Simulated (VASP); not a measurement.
Sr, 1 atom in the cell. The structure is cubic, space group Fm-3m (No. 225). The conventional cell has a = 4.692 Å, b = 4.692 Å, c = 4.692 Å, α = 90.00°, β = 90.00°, γ = 90.00°. Sr (site symmetry m-3m) has 12 Sr at 3.32 Å within 4.4 Å. 

- Program: VASP 6.6.1
- Task: single point
- Functional: PBEsol
- Potentials or basis: VASP PAW PBE potentials, release 64 (Sr_sv)
- Cutoff: 520 eV
- k mesh: 14 × 14 × 14
- Occupations: fermi-dirac, width 0.05 eV
- Spin: no spin polarisation
- Dipole correction: no
- Further INCAR settings: ALGO = Normal; EDIFF = 1e-07; NBANDS = 11

Potentials or basis: VASP PAW PBE potentials, release 64 (Sr_sv).

The run is started by

```console
$ cat potpaw_PBE.64/Sr_sv/POTCAR > POTCAR
$ mpirun -np 1 vasp_std > vasp.out
```

Hardware: 1 thread of Intel Xeon 8481C, on a shared host.

**Question.** Estimate the wall time of this run.

**Answer.** Wall time 42 s on 1 thread of Intel Xeon 8481C, on a shared host, peak memory 0.18 GiB. Counts: scf iterations 13, k points 104.
